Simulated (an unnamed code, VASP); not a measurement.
One calculation of W, two programs

```xyz
1
Lattice="-1.5677 1.5677 1.5677 1.5677 -1.5677 1.5677 1.5677 1.5677 -1.5677" Properties=species:S:1:pos:R:3 pbc="T T T"
W     0.0000    0.0000    0.0000
```

Alike in both runs: functional LDA; k mesh 16 × 16 × 16; occupations fermi-dirac, width 0.15 eV; no spin polarisation.

The unnamed code relaxed the structure, and its values are those at the end. VASP's run is a single point on that final structure, the one shown.

```csv
,VASP,unnamed code
version,VASP 6.6.1,unnamed code
potentials or method,"VASP PAW LDA potentials, release 64 (W_sv), cutoff 520 eV","scalar-relativistic, plane waves, PAW"
valence electrons in the cell,14,14
```

|  | VASP | unnamed code | unnamed code less VASP |
| --- | --- | --- | --- |
| gap on the k mesh at the Fermi level (eV) | none | none | - |
| pressure (GPa) | 1.9 | 0.0 | -1.88 |

LDA's correlation is that of Perdew and Zunger in VASP and of Perdew and Wang (1992) in the unnamed code. A gap of «none» marks a metal or a gap that the smearing closes.

Neither program's run includes spin-orbit coupling.

Time and hardware:

- unnamed code: 1.3 s of wall time on 4 threads of an Intel Xeon 6975P-C (Granite Rapids), started by `dft run input.yaml --threads 4 --pin off --max-ram 10240MiB --backend cpu --events-out ev --progress --plain --runs-dir out`.

Each run was timed once on a host shared with other jobs, which can slow it. The unnamed code's time covers its whole relaxation, of 4 steps. The unnamed code was a development build. These times show the scale of the cost.
